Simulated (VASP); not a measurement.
LiMg6Mo, 8 atoms in the cell. The typed cell holds 8 atoms: a = 4.150 Å, b = 6.014 Å, c = 6.085 Å, α = 87.01°, β = 89.64°, γ = 90.20°. 

| Quantity | Value |
| --- | --- |
| Program | VASP 6.6.1 |
| Task | single point |
| Functional | BLYP |
| Potentials or basis | VASP PAW PBE potentials, release 64 (Mo_sv, Mg, Li_sv) |
| Cutoff | 520 eV |
| k mesh | 6 × 5 × 5 |
| Occupations | methfessel-paxton, width 0.1 eV |
| Spin | no spin polarisation |
| Dipole correction | no |
| Further INCAR settings | ALGO = Fast; EDIFF = 1e-06; NBANDS = 24 |

Potentials or basis: VASP PAW PBE potentials, release 64 (Mo_sv, Mg, Li_sv).

Run with:

```bash
$ cat potpaw_PBE.64/Mo_sv/POTCAR potpaw_PBE.64/Mg/POTCAR potpaw_PBE.64/Li_sv/POTCAR > POTCAR
$ mpirun -np 1 vasp_std > vasp.out
```

Hardware: 1 thread of Intel(R) Xeon(R) 6975P-C (Granite Rapids) (shared host).

Q: Estimate the wall time of this run.

A: Wall time 3.5 min on 1 thread of Intel(R) Xeon(R) 6975P-C (Granite Rapids) (shared host), peak memory 0.43 GiB. Counts: scf iterations 17, k points 76.
